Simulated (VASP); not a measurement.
# Al16N15 (a cell with a defect) in VASP: a series of runs

Runs on Al16N15 (a cell with a defect). Level: PBE. Tasks: single point.

Everything below comes from runs of VASP 6.6.1. Logs are shortened: lines on timing, memory, paths and dates and some standing lists are left out, and cuts for length are marked.

### 1 The cell of the first run

The cell holds a defect, 31 atoms: a = 6.260 Å, b = 6.260 Å, c = 10.036 Å, α = 90.00°, β = 90.00°, γ = 120.00°.

### 2 Single point, PBE, collinear spin

INCAR reads:

```
SYSTEM = Al16N15
ALGO = Normal
EDIFF = 1E-6
ENCUT = 520
GGA = PE
GGA_COMPAT = .False.
ISIF = 2
ISMEAR = -1
ISPIN = 2
LASPH = .True.
LCHARG = .False.
LORBIT = 11
LREAL = Auto
LWAVE = .False.
MAGMOM = 0.05 0.01 0.01 0 0 0.01 0 0 0 0.01 0 0 0 0 0 0 0 0.02 0 0.01 0 0.02 0.01 0.01 0 0.02 0.01 0.01 0.01 0.01 0.01
NBANDS = 86
NELM = 200
NUPDOWN = 1.0
PREC = Accurate
SIGMA = 0.01
```

KPOINTS reads:

```
k-points
0
Gamma
  1 1 1
  0 0 0
```

POSCAR reads:

```
Al16N15
1.0
    6.2604124000      0.0000000600      0.0000000000
   -3.1302062500      5.4216761500      0.0000000000
    0.0000000000      0.0000000000     10.0361163400
Al N
16 15
Direct
    0.3328201785      0.1667753534      0.2358343077
    0.1675292988      0.3319431742      0.5046877362
    0.3327822765      0.1666965871      0.7442269832
    0.1651741279      0.3343177117      0.9954212960
    0.3318055500      0.6662460850      0.2460166088
    0.1675654222      0.8362593339      0.5047460684
    0.3324640480      0.6665380103      0.7513522209
    0.1651729624      0.8315144296      0.9954181067
    0.8332656354      0.1676889102      0.2460021149
    0.6632503394      0.3319430692      0.5046606950
    0.8329339716      0.1670297156      0.7513341492
    0.6679907512      0.3343187437      0.9954166126
    0.8332868393      0.6662454464      0.2460123285
    0.6661355222      0.8333922150      0.4993713299
    0.8329072794      0.6665491592      0.7513517322
    0.6661056806      0.8333811728      0.9995812415
    0.8320036945      0.6675812604      0.4415468802
    0.1644884550      0.3350019063      0.1877626159
    0.3327862924      0.1667219797      0.9407192173
    0.1639367071      0.3355491288      0.6959203861
    0.3344523718      0.6675625089      0.4415597461
    0.1645264903      0.8302149175      0.1877671881
    0.3357069307      0.6681704871      0.9425300961
    0.1638959421      0.8289545572      0.6959726818
    0.8319578990      0.1650567717      0.4415349801
    0.6693823515      0.3350208187      0.1877517624
    0.8313166309      0.1637841655      0.9425133588
    0.6704756178      0.3355680850      0.6959037393
    0.6661116179      0.8333809777      0.1937229454
    0.8312990537      0.6681828848      0.9425294894
    0.6660943024      0.8333768527      0.6911702543
```

Potentials or basis: VASP PAW PBE potentials, release 64 (Al, N).

Command:

```bash
cat potpaw_PBE.64/Al/POTCAR potpaw_PBE.64/N/POTCAR > POTCAR
mpirun -np 1 vasp_gam > vasp.out
```

OUTCAR:

```text
SYSTEM = Al16N15
   EDIFF = 1E-6
   ENCUT = 520
   GGA = PE
   ISIF = 2
   ISMEAR = -1
   ISPIN = 2
   LASPH = .True.
   LORBIT = 11
   LREAL = Auto
   NELM = 200
   NUPDOWN = 1.0
   PREC = Accurate

 ion  position               nearest neighbor table
   1  0.333  0.167  0.236-  22 1.89  18 1.89  26 1.89  12 3.02   4 3.02   8 3.02  13 3.13   5 3.13
                             9 3.13   9 3.13   5 3.13  13 3.13  10 3.24   2 3.24   6 3.24
   2  0.168  0.332  0.505-  20 1.92  25 1.93  21 1.93   3 3.00  11 3.07   7 3.07   6 3.10  10 3.10
                            14 3.13  14 3.13  10 3.16   6 3.16   9 3.17   5 3.17   1 3.24
   3  0.333  0.167  0.744-  20 1.89  28 1.89  24 1.89  19 1.97   6 3.00   2 3.00  10 3.00   8 3.11
                            12 3.11   4 3.11  11 3.13  15 3.13   7 3.13   7 3.13  15 3.13  11 3.13
   4  0.165  0.334  0.995-  23 1.89  27 1.89  19 1.90  18 1.93   1 3.02   7 3.04  11 3.04   9 3.09
                             5 3.09   3 3.11  12 3.11   8 3.11  16 3.13  16 3.13   8 3.15  12 3.15
   5  0.332  0.666  0.246-  29 1.89  18 1.89  22 1.89  21 1.96  16 3.07   8 3.09   4 3.09  13 3.12
                             9 3.12  14 3.12   1 3.13   1 3.13   9 3.14  13 3.14   2 3.17   6 3.17
   6  0.168  0.836  0.505-  24 1.92  17 1.93  21 1.93   3 3.00   7 3.07  15 3.07  10 3.10   2 3.10
                            14 3.13  14 3.13   2 3.16  10 3.16   5 3.17  13 3.17   1 3.24
   7  0.332  0.667  0.751-  24 1.88  20 1.88  31 1.91  23 1.92   4 3.04   8 3.04   6 3.07   2 3.07
                            16 3.08  14 3.11  11 3.13  15 3.13   3 3.13   3 3.13  15 3.13  11 3.13
   8  0.165  0.832  0.995-  30 1.89  23 1.89  19 1.90  22 1.93   1 3.02  15 3.04   7 3.04  13 3.09
                             5 3.09   3 3.11  12 3.11   4 3.11  16 3.13  16 3.13   4 3.15  12 3.15
   9  0.833  0.168  0.246-  29 1.89  26 1.89  18 1.89  25 1.96  16 3.07   4 3.09  12 3.09  13 3.12
[... 16 lines left out ...]
  18  0.164  0.335  0.188-   1 1.89   9 1.89   5 1.89   4 1.93
  19  0.333  0.167  0.941-  12 1.90   8 1.90   4 1.90   3 1.97
  20  0.164  0.336  0.696-   7 1.88  11 1.88   3 1.89   2 1.92
  21  0.334  0.668  0.442-  14 1.89   2 1.93   6 1.93   5 1.96
  22  0.165  0.830  0.188-   1 1.89  13 1.89   5 1.89   8 1.93
  23  0.336  0.668  0.943-  16 1.88   4 1.89   8 1.89   7 1.92
  24  0.164  0.829  0.696-   7 1.88  15 1.88   3 1.89   6 1.92
  25  0.832  0.165  0.442-  14 1.89   2 1.93  10 1.93   9 1.96
  26  0.669  0.335  0.188-   1 1.89   9 1.89  13 1.89  12 1.93
  27  0.831  0.164  0.943-  16 1.88   4 1.89  12 1.89  11 1.92
  28  0.670  0.336  0.696-  15 1.88  11 1.88   3 1.89  10 1.92
  29  0.666  0.833  0.194-   9 1.89   5 1.89  13 1.89  16 1.95
  30  0.831  0.668  0.943-  16 1.88  12 1.89   8 1.89  15 1.92
  31  0.666  0.833  0.691-   7 1.91  15 1.91  11 1.91  14 1.92

  LATTYP: Found a hexagonal cell.
 ALAT       =     6.2604124000
 C/A-ratio  =     1.6031078624

  Lattice vectors:

 A1 = (   6.2604124000,   0.0000000600,   0.0000000000)
 A2 = (  -3.1302062500,   5.4216761500,   0.0000000000)
 A3 = (   0.0000000000,   0.0000000000,  10.0361163400)

Analysis of symmetry for initial positions (statically):
=====================================================================
 Subroutine PRICEL returns:
 Original cell was already a primitive cell.

 Routine SETGRP: Setting up the symmetry group for a
 hexagonal supercell.

 Subroutine GETGRP returns: Found  1 space group operations
 (whereof  1 operations were pure point group operations)
 out of a pool of 24 trial point group operations.

The static configuration has the point symmetry C_1 .

Analysis of symmetry for dynamics (positions and initial velocities):
=====================================================================
 Subroutine PRICEL returns:
 Original cell was already a primitive cell.

 Routine SETGRP: Setting up the symmetry group for a
 hexagonal supercell.

 Subroutine GETGRP returns: Found  1 space group operations
 (whereof  1 operations were pure point group operations)
 out of a pool of 24 trial point group operations.

The dynamic configuration has the point symmetry C_1 .

Analysis of structural, dynamic, and magnetic symmetry:
=====================================================================
 Subroutine PRICEL returns:
 Original cell was already a primitive cell.

 Routine SETGRP: Setting up the symmetry group for a
 hexagonal supercell.

 Subroutine GETGRP returns: Found  1 space group operations
 (whereof  1 operations were pure point group operations)
 out of a pool of 24 trial point group operations.

The overall configuration has the point symmetry C_1 .

 Subroutine INISYM returns: Found  1 space group operations
 (whereof  1 operations are pure point group operations),
 and found     1 'primitive' translations

----------------------------------------------------------------------------------------
[... 124 lines left out ...]
   LASPH  =      T    aspherical Exc in radial PAW
   ENCUT  =  520.0 eV  38.22 Ry    6.18 a.u.  11.64 11.64 18.66*2*pi/ulx,y,z
   NELM   =    200;   NELMIN=  2; NELMDL= -5     # of ELM steps
   EDIFF  = 0.1E-05   stopping-criterion for ELM
   LREAL  =      T    real-space projection
   EDIFFG = 0.1E-04   stopping-criterion for IOM
   NSW    =      0    number of steps for IOM
   IBRION =     -1    ionic relax: 0-MD 1-quasi-New 2-CG
   NFREE  =      0    steps in history (QN), initial steepest desc. (CG)
   ISIF   =      2    stress and relaxation
   ISYM   =      2    0-nonsym 1-usesym 2-fastsym
   POTIM  = 0.5000    time-step for ionic-motion
   TEBEG  =    0.0;   TEEND  =   0.0 temperature during run
   PSTRESS=    0.0 pullay stress
   NELECT =     123.0000    total number of electrons
   NUPDOWN=       1.0000    fix difference up-down
   EMIN   =  10.00;   EMAX   =-10.00  energy-range for DOS
   EFERMI =   0.00;   METHOD = LEGACY
   ISMEAR =    -1;   SIGMA  =   0.01  broadening in eV -4-tet -1-fermi 0-gaus
   EFERMI_NEDOS =   21; number of points for ismear=-14 and -15
   IALGO  =     38    algorithm
   IMIX   =      4    mixing-type and parameters
     AMIX     =   0.40;   BMIX     =  1.00
     AMIX_MAG =   1.60;   BMIX_MAG =  1.00
  volume/ion in A,a.u.               =      10.99        74.15
  Fermi-wavevector in a.u.,A,eV,Ry     =   1.165760  2.202967 18.490267  1.358996
  Thomas-Fermi vector in A             =   2.302282
   LORBIT       =     11    0 simple, 1 ext, 2 COOP (PROOUT), +10 PAW based schemes
   GGA     = PE    functional components
   LHFCALC =     F    Hartree Fock is set to
   AEXX    =    0.0000 exact exchange contribution
   IVDW    =     0    specifies the selected vdW correction
   LEPSILON=     F    determine dielectric tensor
   LRPA    =     F    only Hartree local field effects (RPA)
 spin polarized calculation
  energy-cutoff  :      520.00
  volume of cell :      340.65
 maximum number of plane-waves:      4582
 NGX is ok and might be reduce to    48

 number of electron     122.9999996 magnetization       1.0000183

 Free energy of the ion-electron system (eV)
  ---------------------------------------------------
  ext. energy  EPLUGINS =         0.00000000
  ---------------------------------------------------
  free energy    TOTEN  =      -216.75796750 eV

  energy without entropy =     -216.75796750  energy(sigma->0) =     -216.75796750

 E-fermi :   6.1852     XC(G=0): -10.6935

 val. band max:        9.0935370193   @ k =   0.0000   0.0000   0.0000
 cond. band min:       9.8568281791   @ k =   0.0000   0.0000   0.0000
 fundamental gap:      0.7632911598
 Fermi energy:         9.3697770759

 spin component 1

 k-point     1 :       0.0000    0.0000    0.0000
  band No.  band energies     occupation
      1      -9.0676      1.00000
      2      -8.2530      1.00000
      3      -8.1781      1.00000
      4      -7.2623      1.00000
      5      -7.2619      1.00000
      6      -7.1052      1.00000
[... 65 lines left out ...]
     72      11.6646      0.00000
     73      11.6653      0.00000
 Fermi energy:         6.1852124563

 spin component 2

 k-point     1 :       0.0000    0.0000    0.0000
  band No.  band energies     occupation
      1      -9.0442      1.00000
      2      -8.2226      1.00000
      3      -8.1696      1.00000
      4      -7.2508      1.00000
      5      -7.2504      1.00000
      6      -7.0807      1.00000
[... 65 lines left out ...]
     72      11.7385      0.00000
     73      11.7390      0.00000
 [bands above 73 left out]

------------------------ aborting loop because EDIFF is reached ----------------------------------------

  FORCE on cell =-STRESS in cart. coord.  units (eV):
  Direction    XX          YY          ZZ          XY          YZ          ZX
  --------------------------------------------------------------------------------------
  -------------------------------------------------------------------------------------
  Total        7.7218663      7.7169993    -10.7796978      0.0002940     -0.0100696     -0.0039068
  in kB       36.3187301     36.2958390    -50.7008175      0.0013826     -0.0473610     -0.0183750
  external PRESSURE =       7.3045838 kB  Pullay stress =       0.0000000 kB

 VOLUME and BASIS-vectors are now :
 -----------------------------------------------------------------------------
  energy-cutoff  :      520.00
  volume of cell :      340.65
      direct lattice vectors                 reciprocal lattice vectors
     6.260412400  0.000000060  0.000000000     0.159733885  0.092222403  0.000000000
    -3.130206250  5.421676150  0.000000000    -0.000000002  0.184444804  0.000000000
     0.000000000  0.000000000 10.036116340     0.000000000  0.000000000  0.099640136

 POSITION                                       TOTAL-FORCE (eV/Angst)
 -----------------------------------------------------------------------------------
      1.56155      0.90420      2.36686         0.000298     -0.000673     -0.005955
      0.00975      1.79969      5.06510        -0.010460      0.007185     -0.000133
      1.56156      0.90377      7.46915        -0.000438     -0.000599      0.008778
     -0.01243      1.81256      9.99016         0.002122     -0.001640      0.002099
     -0.00825      3.61217      2.46905        -0.001342      0.000191     -0.002209
     -1.56864      4.53393      5.06569        -0.000143     -0.012368     -0.002090
[... 23 lines left out ...]
      3.11272      3.62267      9.45934         0.003172     -0.001225     -0.000945
      1.56138      4.51830      6.93667         0.001153      0.000928      0.003430
 -----------------------------------------------------------------------------------
    total drift:                               -0.016760     -0.002650     -0.003413

  FREE ENERGIE OF THE ION-ELECTRON SYSTEM (eV)
  ---------------------------------------------------
  free  energy   TOTEN  =      -216.7579674993 eV

  energy  without entropy=     -216.7579674993  energy(sigma->0) =     -216.75796750

 total charge

# of ion       s       p       d       tot
------------------------------------------
    1        0.360   0.424   0.000   0.783
    2        0.371   0.384   0.000   0.755
    3        0.333   0.436   0.000   0.769
    4        0.339   0.443   0.000   0.782
    5        0.336   0.435   0.000   0.771
    6        0.371   0.384   0.000   0.755
[... 23 lines left out ...]
   30        1.197   2.690   0.000   3.887
   31        1.193   2.674   0.000   3.867
--------------------------------------------------
tot         23.565  46.867   0.000  70.432

 magnetization (x)

# of ion       s       p       d       tot
------------------------------------------
    1        0.041   0.045   0.000   0.086
    2       -0.001   0.006   0.000   0.005
    3        0.002   0.006   0.000   0.009
    4        0.001   0.002   0.000   0.002
    5       -0.000   0.000   0.000  -0.000
    6       -0.001   0.007   0.000   0.006
[... 23 lines left out ...]
   30        0.000   0.009   0.000   0.009
   31        0.002   0.007   0.000   0.009
--------------------------------------------------
tot          0.089   0.164   0.000   0.253
```

It used 140 s of CPU time on 1 thread of Intel Xeon 8481C, with other jobs on the host.

Results:

* Free energy: -216.7580 eV
* Pressure: 0.7 GPa
* Largest force: 0.013 eV/Å
* Net moment: 1.00 μB per cell
* Site moments: Al +0.09, +0.01, +0.00, -0.00 (each value once); N -0.00, +0.02, +0.00, +0.01 (each value once) μB
* Valence electrons inside the program's atomic spheres: Al 0.78, 0.76, 0.77, 0.79 (each value once); N 3.83, 3.88, 3.86, 3.89, 3.87 (each value once)

Forces in eV/Å, atoms in the order of the input:
```
Al   0.000 -0.001 -0.006
Al  -0.010  0.007  0.000
Al   0.000 -0.001  0.009
Al   0.002 -0.002  0.002
Al  -0.001  0.000 -0.002
Al   0.000 -0.012 -0.002
Al  -0.001  0.000 -0.001
Al   0.001  0.002  0.002
Al   0.001  0.000 -0.003
Al   0.010  0.007  0.002
Al  -0.001  0.000 -0.001
Al  -0.002 -0.002  0.001
Al   0.002  0.000 -0.005
Al  -0.003 -0.001 -0.004
Al   0.000  0.000  0.000
Al  -0.002  0.000  0.007
N   -0.010  0.005 -0.006
N   -0.001  0.003  0.002
N    0.001  0.000 -0.001
N    0.004 -0.002  0.005
N    0.010  0.005 -0.006
N    0.001 -0.004  0.002
N   -0.002  0.000  0.000
N    0.001  0.007  0.004
N    0.000 -0.011 -0.007
N    0.001  0.001  0.003
N    0.000  0.002 -0.001
N   -0.003 -0.003  0.005
N   -0.002  0.000  0.000
N    0.003 -0.001 -0.001
N    0.001  0.001  0.003
```

Stress tensor (GPa, compression positive):
```
 3.63  0.00  0.00
 0.00  3.63  0.00
 0.00  0.00 -5.07
```

Caveat: the k points lie up to 1.16 Å⁻¹ apart, too coarse for converged energies, forces and pressures; the total moment is fixed, so each spin has its own Fermi level and the state may be an excited one.

(Part 1 of 2 ends here.)
